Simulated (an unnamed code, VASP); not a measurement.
## HC6: VASP beside the unnamed code

```
CELL_PARAMETERS angstrom
4.93269 0.00000 0.00000
0.00000 8.52230 0.00000
0.00000 0.00000 22.94161
ATOMIC_POSITIONS crystal
C 0.00000 0.00000 0.17436
C 0.50000 0.00000 0.17436
C 0.25000 0.00000 0.20539
C 0.75000 0.00000 0.20539
C 0.25000 0.00000 0.26746
C 0.75000 0.00000 0.26746
C 0.00000 0.00000 0.29771
C 0.50000 0.00000 0.29771
C 0.00000 0.00000 0.36262
C 0.50000 0.00000 0.36262
C 0.25000 0.00000 0.38976
C 0.75000 0.00000 0.38976
H 0.13029 0.00000 0.47911
H 0.36971 0.00000 0.47911
```

Alike in both runs: task single point; functional PBE; k mesh 6 × 3 × 1; occupations gaussian, width 0.1 eV; no spin polarisation.

|  | VASP | unnamed code |
| --- | --- | --- |
| version | VASP 6.6.1 | unnamed code |
| potentials or method | VASP PAW PBE potentials, release 64 (C, H) | scalar-relativistic, plane waves, PAW |
| plane-wave cutoff (eV) | 520 | 420 |
| valence electrons in the cell | 50 | 50 |

The unnamed code gave:

```
gap on the k mesh at the Fermi level (eV) : 0.03
least direct gap on the mesh (eV)         : 0.03
rms of the force components (eV/Å)        : 1.166
```

Question: Estimate VASP's values.

Answer: gap on the k mesh at the Fermi level (eV): 0.03; least direct gap on the mesh (eV): 0.03; rms of the force components (eV/Å): 1.162.

Atom by atom the forces differ by 0.014 eV/Å (rms over components). With one functional, cell and mesh, what is left measures potentials, basis and numerics.

Time and hardware:

- unnamed code: 41 s of wall time on 1 thread of an Arm Neoverse V2, started by `dft run input.yaml --threads 1 --pin off --max-ram 3072MiB --backend cpu --events-out ev --progress --plain --runs-dir out`.

Each time is that of a single run on a shared host, so it is rough. A run may also have computed things that aren't shown. The unnamed code was a development build.
